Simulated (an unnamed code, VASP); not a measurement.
# One calculation of CaB5, two programs

```
Ca B
1.0
     4.70524    0.00000    0.00000
    -2.35262    4.07486    0.00000
     0.00000    0.00000    4.35874
Ca B
1 5
Cartesian
  0.0000 0.0000 2.1794
  -1.5796 2.7359 0.0000
  3.1592 0.0000 0.0000
  0.7730 1.3389 0.0000
  2.3526 1.3583 2.1794
  0.0000 2.7166 2.1794
```

Change from the starting cell: species swapped into the LiMg5 type (P-62m, No. 189).

Alike in both runs: task relaxation of cell and atoms; functional PBE; k mesh 6 × 6 × 4; occupations gaussian, width 0.1 eV; no spin polarisation.

|  | VASP | unnamed code |
| --- | --- | --- |
| version | VASP 6.6.1 | unnamed code |
| potentials or method | VASP PAW PBE potentials, release 64 (Ca_sv, B), cutoff 600 eV | scalar-relativistic, plane waves, PAW |
| valence electrons in the cell | 25 | 25 |

The unnamed code gave:

| Item | Value |
| --- | --- |
| gap on the k mesh at the Fermi level, each at its own relaxed structure (eV) | none |
| relaxed volume (Å³/atom) | 8.43 |
| relaxed cell length with the largest relative difference (Å) | 4.470 |

Problem. Estimate VASP's values.

Solution. gap on the k mesh at the Fermi level, each at its own relaxed structure (eV): none; relaxed volume (Å³/atom): 8.44; relaxed cell length with the largest relative difference (Å): 4.474.

A gap of «none» marks a metal or a gap that the smearing closes.

The k mesh is coarse, so the values compare programs but aren't converged. Noted on VASP's run: the volume moved by over 15 %.

How long it took:

|  | VASP | unnamed code |
| --- | --- | --- |
| wall time | not given | 41 s |
| run on | 1 core | 1 thread |
| processor | Intel Xeon Platinum 8488C (Sapphire Rapids) | Arm Neoverse V2 |
| launch command | `mpirun -np 1 vasp_std > vasp.out` | `dft run input.yaml --threads 1 --pin off --max-ram 2048MiB --backend cpu --events-out ev --progress --plain --runs-dir out` |

Each time is that of a single run on a host shared with other jobs, which can slow it. The unnamed code's time covers its whole relaxation, of 12 steps. The unnamed code was a development build. These times show the scale of the cost.
